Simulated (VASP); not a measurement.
A run of VASP 6.6.1 is set up as follows.

INCAR

```
SYSTEM = Pd
PREC = Accurate
ENCUT = 400
EDIFF = 1E-8
ISMEAR = -1
SIGMA = 0.03
LREAL = .FALSE.
LASPH = .TRUE.
NELM = 120
ALGO = Normal
ISIF = 2
LWAVE = .FALSE.
LCHARG = .FALSE.
GGA = PE
LEFG = .TRUE.
NBANDS = 11
GGA_COMPAT = .FALSE.
```

Contents of KPOINTS:

```
regular mesh
0
G
  13 13 13
  0 0 0
```

POSCAR

```
Pd
1.0
    2.6260709615      0.0000000000      0.0000000000
    0.0000000000      2.6260709615      0.0000000000
    0.0000000000      0.0000000000      2.5867785394
Pd
1
Direct
    0.0000000000      0.0000000000      0.0000000000
```

Potentials or basis: VASP PAW PBE potentials, release 64 (Pd).

The run is started by

```bash
$ cat potpaw_PBE.64/Pd/POTCAR > POTCAR
$ mpirun -np 1 vasp_std > vasp.out
```

What does it give for the pressure?

-0.7 GPa.

Estimate the band gap on the k mesh.

zero (bands 5 and 6 overlap by 1.72 eV).

Stress tensor (GPa, compression positive):
```
-2.06  0.00  0.00
 0.00 -2.06  0.00
 0.00  0.00  2.12
```

Caveat: without QUAD_EFG the Cq values of the log hold for a quadrupole moment of 1 mb, not for the nuclei.

Timing: the VASP run behind this took 10 s of wall time on one MPI rank of Intel Xeon 8481C. The host was shared with other jobs.
